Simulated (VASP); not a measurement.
# Be2Ge (P3_121) in VASP: further runs, part 2 of 2

VASP 6.6.1. Earlier steps stand in the parts before.

## (6) Relaxation of cell and atoms, PBE

This run uses another cell than the first one, of 13.37 Å³/atom.

Input file INCAR:

```
SYSTEM = Be2Ge
PREC     = Accurate       ! precision mode
ENCUT    = 600            ! plane-wave cutoff, eV
EDIFF    = 1E-6           ! SCF threshold, eV
ISMEAR   = 0              ! smearing method
SIGMA    = 0.1            ! smearing width, eV
LREAL    = .False.        ! projectors in reciprocal space
LASPH    = .True.         ! aspherical terms in the spheres
NELM     = 100            ! most SCF steps
ALGO     = Fast           ! electronic algorithm
ISIF     = 3              ! what is computed and relaxed
LWAVE    = .False.        ! write WAVECAR
LCHARG   = .False.        ! write CHGCAR
GGA      = PE             ! functional
IBRION   = 2              ! ionic algorithm
NSW      = 100            ! ionic steps
EDIFFG   = -0.01          ! ionic threshold
```

Input file KPOINTS:

```
regular mesh
0
Gamma
  6 6 10
  0 0 0
```

Input file POSCAR:

```
Be2Ge
1.0
    6.0019945334      0.0000000000      0.0000000000
   -3.0009972667      5.1978797393      0.0000000000
    0.0000000000      0.0000000000      3.8571079686
Be Ge
6 3
Direct
    0.2511052841      0.3336666155      0.2391307362
    0.6663333845      0.9174386686      0.5724640696
    0.0825613314      0.7488947159      0.9057974029
    0.3336666155      0.2511052841      0.7608692638
    0.9174386686      0.6663333845      0.4275359304
    0.7488947159      0.0825613314      0.0942025971
    0.3436206349      0.0000000000      0.3333333333
    0.0000000000      0.3436206349      0.6666666667
    0.6563793651      0.6563793651      0.0000000000
```

Potentials or basis: VASP PAW PBE potentials, release 64 (Be, Ge_d).

Launch:

```console
cat potpaw_PBE.64/Be/POTCAR potpaw_PBE.64/Ge_d/POTCAR > POTCAR
mpirun -np 1 vasp_std > vasp.out
```

OUTCAR:

```text
SYSTEM = Be2Ge
   PREC = Accurate
   ENCUT = 600
   EDIFF = 1E-6
   ISMEAR = 0
   LREAL = .False.
   LASPH = .True.
   NELM = 100
   ISIF = 3
   GGA = PE
   IBRION = 2
   NSW = 100
   EDIFFG = -0.01

 ion  position               nearest neighbor table
   1  0.251  0.334  0.239-   4 2.03   4 2.19   8 2.25   7 2.36   9 2.41
   2  0.666  0.917  0.572-   6 2.03   6 2.19   9 2.25   8 2.36   7 2.41
   3  0.083  0.749  0.906-   5 2.03   5 2.19   7 2.25   9 2.36   8 2.41
   4  0.334  0.251  0.761-   1 2.03   1 2.19   7 2.25   8 2.36   9 2.41
   5  0.917  0.666  0.428-   3 2.03   3 2.19   9 2.25   7 2.36   8 2.41
   6  0.749  0.083  0.094-   2 2.03   2 2.19   8 2.25   9 2.36   7 2.41
   7  0.344  0.000  0.333-   3 2.25   4 2.25   1 2.36   5 2.36   6 2.41   2 2.41
   8  0.000  0.344  0.667-   6 2.25   1 2.25   4 2.36   2 2.36   3 2.41   5 2.41
   9  0.656  0.656  0.000-   5 2.25   2 2.25   3 2.36   6 2.36   1 2.41   4 2.41

  LATTYP: Found a hexagonal cell.
[... 425 lines left out ...]

  energy without entropy =      -32.56648222  energy(sigma->0) =      -32.57233774

 E-fermi :   5.1321     XC(G=0): -10.2365

 val. band max:        5.1155256395   @ k =   0.1667   0.1667   0.4000
 cond. band min:       5.1565141630   @ k =   0.0000   0.1667   0.1000
 fundamental gap:      0.0409885235
 Fermi energy:         5.1320675540

 k-point     1 :       0.0000    0.0000    0.0000
  band No.  band energies     occupation
      1     -18.8959      2.00000
      2     -18.8959      2.00000
      3     -18.8904      2.00000
      4     -18.8902      2.00000
      5     -18.8898      2.00000
      6     -18.8898      2.00000
[... 829 lines left out ...]
     31       8.6118      0.00000
     32       8.9668      0.00000

 [... further k-points ...]

------------------------ aborting loop because EDIFF is reached ----------------------------------------

  FORCE on cell =-STRESS in cart. coord.  units (eV):
  Direction    XX          YY          ZZ          XY          YZ          ZX
  --------------------------------------------------------------------------------------
  -------------------------------------------------------------------------------------
  Total       -0.0100731     -0.0100731     -0.0436398      0.0000000     -0.0000000      0.0000000
  in kB       -0.1337401     -0.1337401     -0.5794060      0.0000000     -0.0000000      0.0000000
  external PRESSURE =      -0.2822954 kB  Pullay stress =       0.0000000 kB
[... 24 lines left out ...]
  FREE ENERGIE OF THE ION-ELECTRON SYSTEM (eV)
  ---------------------------------------------------
  free  energy   TOTEN  =       -32.5781932666 eV

  energy  without entropy=      -32.5664822155  energy(sigma->0) =      -32.57233774

 reached required accuracy - stopping structural energy minimisation
```

Wall time 11 min (1 thread of Intel Xeon 6975P-C (Granite Rapids), shared host); peak memory 0.42 GiB.

Results:

| Property | Result |
| --- | --- |
| Free energy | -32.5782 eV |
| Relaxed volume | 13.41 Å³/atom |
| Relaxed cell | a = 6.012 Å, b = 6.012 Å, c = 3.855 Å, α = 90.00°, β = 90.00°, γ = 120.00° |
| Space group after relaxing (to 0.1 Å) | P3_121 (No. 152) |
| Energy gained by relaxing | 1.3 meV/atom |
| Ionic steps | 12 |
| Pressure after relaxing | 0.0 GPa |
| Largest force after relaxing | 0.008 eV/Å |
| Band gap on the k mesh | zero (bands 27 and 28 overlap by 2.12 eV) |

Forces on the atoms (eV/Å):
```
Be   0.001 -0.008 -0.002
Be   0.006  0.004 -0.002
Be  -0.007  0.003 -0.002
Be  -0.007 -0.003  0.002
Be   0.001  0.008  0.002
Be   0.006 -0.004  0.002
Ge   0.008  0.000  0.000
Ge  -0.004  0.007  0.000
Ge  -0.004 -0.007  0.000
```

The path:
| step | energy change (eV) | largest force (eV/Å) | pressure (GPa) | volume (Å³) |
| --- | --- | --- | --- | --- |
| 1 | 0.0000 | 0.1183 | 0.45 | 120.33 |
| 2 | -0.0050 | 0.0837 | -0.04 | 120.99 |
| 3 | -0.0061 | 0.0729 | -0.20 | 121.33 |
| 4 | -0.0055 | 0.0749 | -0.72 | 122.01 |
| 5 | -0.0064 | 0.0698 | -0.34 | 121.55 |
| 6 | -0.0088 | 0.0510 | -0.18 | 121.23 |
| 7 | -0.0105 | 0.0320 | 0.07 | 120.82 |
| 8 | -0.0107 | 0.0399 | 0.18 | 120.64 |
| 9 | -0.0118 | 0.0193 | -0.07 | 120.79 |
| 10 | -0.0118 | 0.0206 | -0.05 | 120.80 |
| 11 | -0.0118 | 0.0214 | -0.07 | 120.81 |
| 12 | -0.0120 | 0.0083 | -0.03 | 120.67 |

Final structure:
```yaml
crystal:
  lattice:
    - [6.01237, 0.00000, 0.00000]
    - [-3.00618, 5.20686, 0.00000]
    - [0.00000, 0.00000, 3.85468]
  atoms:
    - { symbol: Be, position: [0.24599, 0.33429, 0.23640] }
    - { symbol: Be, position: [0.66571, 0.91170, 0.56973] }
    - { symbol: Be, position: [0.08830, 0.75401, 0.90307] }
    - { symbol: Be, position: [0.33429, 0.24599, 0.76360] }
    - { symbol: Be, position: [0.91170, 0.66571, 0.43027] }
    - { symbol: Be, position: [0.75401, 0.08830, 0.09693] }
    - { symbol: Ge, position: [0.34332, 0.00000, 0.33333] }
    - { symbol: Ge, position: [0.00000, 0.34332, 0.66667] }
    - { symbol: Ge, position: [0.65668, 0.65668, 0.00000] }
```

Levels at points of the mesh, in eV from the Fermi level:
| k point | band 25 | band 26 | band 27 | band 28 | band 29 | band 30 |
| --- | --- | --- | --- | --- | --- | --- |
| (0.00, 0.00, 0.00) | 0.28 | 0.85 | 1.11 | 1.11 | 2.57 | 2.57 |
| (0.50, 0.00, 0.00) | -1.25 | -0.56 | -0.34 | 0.04 | 1.87 | 2.17 |
| (0.00, 0.00, 0.50) | -3.57 | -2.26 | -2.26 | -0.65 | -0.65 | 4.08 |
| (0.50, 0.00, 0.50) | -1.52 | -1.27 | -0.53 | 1.22 | 1.26 | 1.78 |

## (7) Summary

| task | cell | k mesh | cutoff (eV) | gap on the mesh (eV) | pressure (GPa) | largest force (eV/Å) |
| --- | --- | --- | --- | --- | --- | --- |
| single point | a = 6.013, b = 6.013, c = 3.853 Å, angles 90.0, 90.0, 120.0°, 9 atoms, atomic positions A | 6 × 6 × 10 | 520 | none | 0.0 | 0.01 |
| single point | a = 5.055, b = 5.055, c = 5.561 Å, angles 90.0, 90.0, 120.0°, 9 atoms, atomic positions B | 6 × 6 × 4 | 520 | none | 94.8 | 5.46 |
| single point | a = 6.002, b = 6.002, c = 3.857 Å, angles 90.0, 90.0, 120.0°, 9 atoms, atomic positions C | 6 × 6 × 4 | 520 | none | 0.3 | 0.02 |
| relaxation of cell and atoms | relaxed from a = 6.002, b = 6.002, c = 3.857 Å, angles 90.0, 90.0, 120.0°, 9 atoms, atomic positions C | 6 × 6 × 10 | 600 | none | 0.0 | 0.01 |

Alike in all rows: level PBE; potentials or basis VASP PAW PBE potentials, release 64 (Be, Ge_d); no spin polarisation; smearing gaussian 0.1 eV.

Caveats: some runs use coarse meshes; the cell stands under pressure (at least some runs); forces of over 1 eV/Å act on the atoms, so gaps and moduli don't describe the material at rest (at least some runs).

Absolute energies hang on the potentials; compare differences alone.

The gap in the log of VASP goes by the Fermi energy; the results here count the filled bands.